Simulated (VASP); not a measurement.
# LaSi2Ir2 in VASP: a series of runs

LaSi2Ir2 is run at these levels: PBE; tasks: single point.

Everything below comes from runs of VASP 6.6.1. Logs are shortened: lines on timing, memory, paths and dates and some standing lists are left out, and cuts for length are marked.

## 1. The cell of the first run

The cell holds a slab with vacuum, 5 atoms: a = 4.181 Å, b = 5.925 Å, c = 13.175 Å, α = 90.00°, β = 90.00°, γ = 67.00°.

## 2. Single point, PBE

Input file INCAR:

```
SYSTEM = LaSi2Ir2
ALGO = Normal ; EDIFF = 1E-6
ENCUT = 400 ; GGA = PE
GGA_COMPAT = .FALSE. ; ISIF = 2
ISMEAR = 0 ; LASPH = .TRUE.
LCHARG = .FALSE. ; LMAXMIX = 6
LREAL = .FALSE. ; LWAVE = .FALSE.
NBANDS = 26 ; NELM = 200
NELMDL = -8 ; PREC = Accurate
SIGMA = 0.1
```

Input file KPOINTS:

```
k-points
0
G
  4 3 1
  0 0 0
```

Input file POSCAR:

```
LaSi2Ir2
1.0
    4.1807210000      0.0000000000      0.0000000000
    2.3154130000      5.4538060000      0.0000000000
    0.0000000000      0.0000000000     13.1750460000
Ir Si La
2 2 1
Direct
    0.3079479300      0.3101190251      0.2187927845
    0.7492661462      0.4211310413      0.0906169891
    0.7217662606      0.4770987454      0.2778425214
    0.4009587751      0.2114833201      0.0396135998
    0.0905412405      0.8001632255      0.1457774796
```

Potentials or basis: VASP PAW PBE potentials, release 64 (Ir, Si, La).

Command:

```sh
cat potpaw_PBE.64/Ir/POTCAR potpaw_PBE.64/Si/POTCAR potpaw_PBE.64/La/POTCAR > POTCAR
mpirun -np 1 vasp_std > vasp.out
```

OUTCAR:

```text
SYSTEM = LaSi2Ir2
   EDIFF = 1E-6
   ENCUT = 400
   GGA = PE
   ISIF = 2
   ISMEAR = 0
   LASPH = .TRUE.
   LREAL = .FALSE.
   NELM = 200
   NELMDL = -8
   PREC = Accurate

 ion  position               nearest neighbor table
   1  0.308  0.310  0.219-   3 2.39   4 2.43   3 2.43   2 2.75   2 2.76   5 2.85
   2  0.749  0.421  0.091-   4 2.35   3 2.49   4 2.60   1 2.75   1 2.76   5 2.88   5 3.18   5 3.46

   3  0.722  0.477  0.278-   1 2.39   1 2.43   2 2.49   5 3.12   5 3.37
   4  0.401  0.211  0.040-   2 2.35   1 2.43   2 2.60   5 3.27
   5  0.091  0.800  0.146-   1 2.85   2 2.88   3 3.12   2 3.18   4 3.27   3 3.37   2 3.46

  LATTYP: Found a simple monoclinic cell.
 ALAT       =     4.1807210000
 B/A-ratio  =     3.1513813048
 C/A-ratio  =     1.3787028726
 COS(beta)  =    -0.3236150320

  Lattice vectors:

 A1 = (   4.1807210000,   0.0000000000,   0.0000000000)
 A2 = (   0.0000000000,   0.0000000000, -13.1750460000)
 A3 = (  -1.8653080000,   5.4538060000,   0.0000000000)

Analysis of symmetry for initial positions (statically):
=====================================================================
 Subroutine PRICEL returns:
 Original cell was already a primitive cell.

 Routine SETGRP: Setting up the symmetry group for a
 simple monoclinic supercell.

 Subroutine GETGRP returns: Found  1 space group operations
 (whereof  1 operations were pure point group operations)
 out of a pool of  4 trial point group operations.

The static configuration has the point symmetry C_1 .

Analysis of symmetry for dynamics (positions and initial velocities):
=====================================================================
 Subroutine PRICEL returns:
 Original cell was already a primitive cell.

 Routine SETGRP: Setting up the symmetry group for a
 simple monoclinic supercell.

 Subroutine GETGRP returns: Found  1 space group operations
 (whereof  1 operations were pure point group operations)
 out of a pool of  4 trial point group operations.

The dynamic configuration has the point symmetry C_1 .

 Subroutine INISYM returns: Found  1 space group operations
 (whereof  1 operations are pure point group operations),
 and found     1 'primitive' translations

----------------------------------------------------------------------------------------

                                     Primitive cell

  volume of cell :     300.4021

  direct lattice vectors                    reciprocal lattice vectors
     4.180721000  0.000000000  0.000000000     0.239193192 -0.101549455  0.000000000
[... 75 lines left out ...]
   LREAL  =      F    real-space projection
   EDIFFG = 0.1E-04   stopping-criterion for IOM
   NSW    =      0    number of steps for IOM
   IBRION =     -1    ionic relax: 0-MD 1-quasi-New 2-CG
   NFREE  =      0    steps in history (QN), initial steepest desc. (CG)
   ISIF   =      2    stress and relaxation
   ISYM   =      2    0-nonsym 1-usesym 2-fastsym
   POTIM  = 0.5000    time-step for ionic-motion
   TEBEG  =    0.0;   TEEND  =   0.0 temperature during run
   PSTRESS=    0.0 pullay stress
   NELECT =      37.0000    total number of electrons
   NUPDOWN=      -1.0000    fix difference up-down
   EMIN   =  10.00;   EMAX   =-10.00  energy-range for DOS
   EFERMI =   0.00;   METHOD = LEGACY
   ISMEAR =     0;   SIGMA  =   0.10  broadening in eV -4-tet -1-fermi 0-gaus
   EFERMI_NEDOS =   21; number of points for ismear=-14 and -15
   IALGO  =     38    algorithm
   IMIX   =      4    mixing-type and parameters
     AMIX     =   0.40;   BMIX     =  1.00
     AMIX_MAG =   1.60;   BMIX_MAG =  1.00
  volume/ion in A,a.u.               =      60.08       405.44
  Fermi-wavevector in a.u.,A,eV,Ry     =   0.814531  1.539241  9.026936  0.663461
  Thomas-Fermi vector in A             =   1.924455
   LORBIT       =      0    0 simple, 1 ext, 2 COOP (PROOUT), +10 PAW based schemes
   GGA     = PE    functional components
   LHFCALC =     F    Hartree Fock is set to
   AEXX    =    0.0000 exact exchange contribution
   IVDW    =     0    specifies the selected vdW correction
   LEPSILON=     F    determine dielectric tensor
   LRPA    =     F    only Hartree local field effects (RPA)
 non-spin polarized calculation
 Gauss-broadening in eV      SIGMA  =   0.10
  energy-cutoff  :      400.00
  volume of cell :      300.40
 maximum number of plane-waves:      5467
   NGX = 13   NGY = 19   NGZ = 43

 number of electron      37.0000001 magnetization

 Free energy of the ion-electron system (eV)
  ---------------------------------------------------
  ext. energy  EPLUGINS =         0.00000000
  ---------------------------------------------------
  free energy    TOTEN  =       -33.00195719 eV

  energy without entropy =      -32.99113148  energy(sigma->0) =      -32.99654433

 E-fermi :  -0.4339     XC(G=0):  -4.9424

 val. band max:       -0.5343028096   @ k =   0.2500   0.0000   0.0000
 cond. band min:      -0.3401015176   @ k =   0.5000   0.0000   0.0000
 fundamental gap:      0.1942012920
 Fermi energy:        -0.4338966853

 k-point     1 :       0.0000    0.0000    0.0000
  band No.  band energies     occupation
      1     -33.0069      2.00000
      2     -16.9175      2.00000
      3     -16.8243      2.00000
      4     -16.6546      2.00000
      5      -9.4859      2.00000
      6      -8.0907      2.00000
[... 192 lines left out ...]
     25       1.8944      0.00000
     26       1.9271      0.00000

------------------------ aborting loop because EDIFF is reached ----------------------------------------

  FORCE on cell =-STRESS in cart. coord.  units (eV):
  Direction    XX          YY          ZZ          XY          YZ          ZX
  --------------------------------------------------------------------------------------
  -------------------------------------------------------------------------------------
  Total       -0.7000816     -3.4064680     -1.6334857      0.1776241     -3.1366602      0.7443163
  in kB       -3.7338447    -18.1681990     -8.7121011      0.9473480    -16.7291951      3.9697677
  external PRESSURE =     -10.2047150 kB  Pullay stress =       0.0000000 kB

 VOLUME and BASIS-vectors are now :
 -----------------------------------------------------------------------------
  energy-cutoff  :      400.00
  volume of cell :      300.40
      direct lattice vectors                 reciprocal lattice vectors
     4.180721000  0.000000000  0.000000000     0.239193192 -0.101549455  0.000000000
     2.315413000  5.453806000  0.000000000     0.000000000  0.183358191  0.000000000
     0.000000000  0.000000000 13.175046000     0.000000000  0.000000000  0.075901063

 POSITION                                       TOTAL-FORCE (eV/Angst)
 -----------------------------------------------------------------------------------
      2.00550      1.69133      2.88261         0.097480     -0.017239      0.962013
      4.10756      2.29677      1.19388         0.928888     -1.033810     -0.247747
      4.12218      2.60200      3.66059         0.026615     -1.011826     -0.979194
      2.16597      1.15339      0.52191        -0.914514      1.510003      0.725317
      2.23124      4.36394      1.92062        -0.138469      0.552872     -0.460388
 -----------------------------------------------------------------------------------
    total drift:                                0.000154      0.000984      0.000736

  FREE ENERGIE OF THE ION-ELECTRON SYSTEM (eV)
  ---------------------------------------------------
  free  energy   TOTEN  =       -33.0019571858 eV

  energy  without entropy=      -32.9911314822  energy(sigma->0) =      -32.99654433
```

It used 84 s of CPU time on 1 thread of Intel Xeon 8481C (shared host).

What came out:

```
Free energy            : -33.0020 eV
Largest force          : 1.909 eV/Å
Band gap on the k mesh : zero (an odd number of electrons rules out a gap without spin polarisation)
```

Forces on the atoms (eV/Å):
```
Ir   0.097 -0.017  0.962
Ir   0.929 -1.034 -0.248
Si   0.027 -1.012 -0.979
Si  -0.915  1.510  0.725
La  -0.138  0.553 -0.460
```

Caveat: the k points lie up to 0.41 Å⁻¹ apart, too coarse for converged energies and pressures of a metal; there is no dipole correction, which matters where the two faces differ; spin-orbit coupling is left out, which moves the levels of the heavy elements.

## 3. Single point, PBE

INCAR is that of step 2.

KPOINTS is that of step 2.

Input file POSCAR:

```
LaSi2Ir2
1.0
    4.1807210000      0.0000000000      0.0000000000
    2.3154130000      5.4538060000      0.0000000000
    0.0000000000      0.0000000000     13.1750460000
Ir Si La
2 2 1
Direct
    0.3102884826      0.3067670541      0.2207139922
    0.7570643566      0.4200888334      0.0893954374
    0.7198583609      0.4631873594      0.2889227104
    0.3370092848      0.2293574432      0.0424256583
    0.0892981582      0.8042350608      0.1441000661
```

Potentials or basis: VASP PAW PBE potentials, release 64 (Ir, Si, La).

Command:

```sh
cat potpaw_PBE.64/Ir/POTCAR potpaw_PBE.64/Si/POTCAR potpaw_PBE.64/La/POTCAR > POTCAR
mpirun -np 1 vasp_std > vasp.out
```

Wall time 1.7 min (1 thread of Intel Xeon (Emerald Rapids), shared host); peak memory 0.32 GiB.

Results (log left out):

* Free energy: -33.0797 eV
* Largest force: 2.074 eV/Å
* Band gap on the k mesh: zero (an odd number of electrons rules out a gap without spin polarisation)

Forces on the atoms (eV/Å):
```
Ir   0.029  0.374  1.162
Ir  -1.026 -0.703  0.415
Si   0.260 -1.066 -1.761
Si   1.075  1.108  0.427
La  -0.339  0.287 -0.244
```

Levels at points of the mesh, in eV from the Fermi level:
```
           k point  band 16  band 17  band 18  band 19  band 20  band 21
(0.00, 0.00, 0.00)    -0.76    -0.69    -0.46     0.32     0.51     0.71
(0.50, 0.00, 0.00)    -1.20    -1.17    -0.58     0.10     0.59     1.16
```

Caveat: the k points lie up to 0.41 Å⁻¹ apart, too coarse for converged energies and pressures of a metal; there is no dipole correction, which matters where the two faces differ; spin-orbit coupling is left out, which moves the levels of the heavy elements.

The gap in the log of VASP goes by the Fermi energy; the results here count the filled bands.